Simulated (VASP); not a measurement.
A run of VASP 6.6.1 is set up as follows.

INCAR

```
SYSTEM = Ni
  ALGO = Normal
  EDIFF = 1E-7
  EDIFFG = -0.01
  ENCUT = 600
  GGA = PS
  IBRION = 2
  ISIF = 3
  ISMEAR = -1
  ISPIN = 2
  IVDW = 12
  LASPH = .True.
  LCHARG = .False.
  LMAXMIX = 4
  LORBIT = 11
  LREAL = .False.
  LWAVE = .False.
  MAGMOM = 2 2
  NELM = 150
  NSW = 80
  PREC = Accurate
  SIGMA = 0.15
```

Contents of KPOINTS:

```
k-points
0
Gamma
  15 15 8
  0 0 0
```

Contents of POSCAR:

```
Ni
1.0
    2.4480229000      0.0000000000      0.0000000000
   -1.2240114500      2.1200500200      0.0000000000
    0.0000000000      0.0000000000      4.0728075700
Ni
2
Direct
    0.3333333333      0.6666666667      0.2500000000
    0.6666666667      0.3333333333      0.7500000000
```

Potentials or basis: VASP PAW PBE potentials, release 64 (Ni).

Command:

```bash
$ cat potpaw_PBE.64/Ni/POTCAR > POTCAR
$ mpirun -np 1 vasp_std > vasp.out
```

(1) What does it give for the dispersion energy per atom?

(2) Predict the relaxed volume.

(3) Estimate the site moments.

Results:

(1) -0.448 eV.

(2) 10.14 Å³/atom.

(3) Ni +0.56 μB.

Caveat: the PAW data sets were made with another functional, which shifts forces and pressure a little.

Time and hardware: the PBEsol+D3(BJ) cell relaxation behind this (2 atoms in its input) needed 3 min of wall time on one MPI rank of Intel Xeon 6975P-C (Granite Rapids). The host was shared with other jobs, which can slow a run.
